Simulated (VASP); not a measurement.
Wanted: the native input for a VASP 6.6.1 run.

```yaml
Task: single point
Functional: r2SCAN
Potentials_or_basis: VASP PAW PBE potentials, release 64 (Ir)
Cutoff: 550 eV
k_mesh: 18 × 18 × 18
Occupations: fermi-dirac, width 0.1 eV
Spin: no spin polarisation
Dipole_correction: no
Further_INCAR_settings: ALGO = Normal; EDIFF = 1e-06; NBANDS = 10
```

The system is Ir.

```
CELL_PARAMETERS angstrom
0.00000 1.91281 1.91281
1.91281 0.00000 1.91281
1.91281 1.91281 0.00000
ATOMIC_POSITIONS crystal
Ir 0.00000 0.00000 0.00000
```

The input as run:

POSCAR

```
Ir
1.0
    0.0000000000      1.9128140677      1.9128140677
    1.9128140677      0.0000000000      1.9128140677
    1.9128140677      1.9128140677      0.0000000000
Ir
1
Direct
    0.0000000000      0.0000000000      0.0000000000
```

INCAR.step1

```
  PREC = Accurate
  ENCUT = 550
  ISMEAR = -1
  SIGMA = 0.1
  LREAL = False
  LASPH = True
  NELM = 120
  NBANDS = 10
  GGA = PE
  ALGO = Normal
  EDIFF = 1E-5
  LWAVE = True
  LCHARG = False
  GGA_COMPAT = False
```

INCAR.step2

```
  PREC = Accurate
  ENCUT = 550
  EDIFF = 1E-6
  ISMEAR = -1
  SIGMA = 0.1
  LREAL = False
  LASPH = True
  NELM = 120
  ALGO = Normal
  ISIF = 2
  LWAVE = False
  LCHARG = False
  METAGGA = R2SCAN
  LMIXTAU = True
  NBANDS = 10
  ISTART = 1
  GGA_COMPAT = False
```

KPOINTS

```
Automatic mesh
0
Gamma
  18 18 18
```

Potentials or basis: VASP PAW PBE potentials, release 64 (Ir).

Launch:

```sh
$ cat potpaw_PBE.64/Ir/POTCAR > POTCAR
$ cp INCAR.step1 INCAR
$ mpirun -np 1 vasp_std > vasp.out
$ cp INCAR.step2 INCAR
$ mpirun -np 1 vasp_std > vasp.out
```

Results of the run:

- Pressure: 8.6 GPa
- Band gap on the k mesh: zero (an odd number of electrons rules out a gap without spin polarisation)

Caveat: the cell stands under pressure; the PAW data sets were made with another functional, which shifts forces and pressure a little; spin-orbit coupling is left out, which moves the levels of the heavy elements.

Wall time 3 min on 1 thread of Intel Xeon 8481C, with other jobs on the host, peak memory 0.17 GiB.
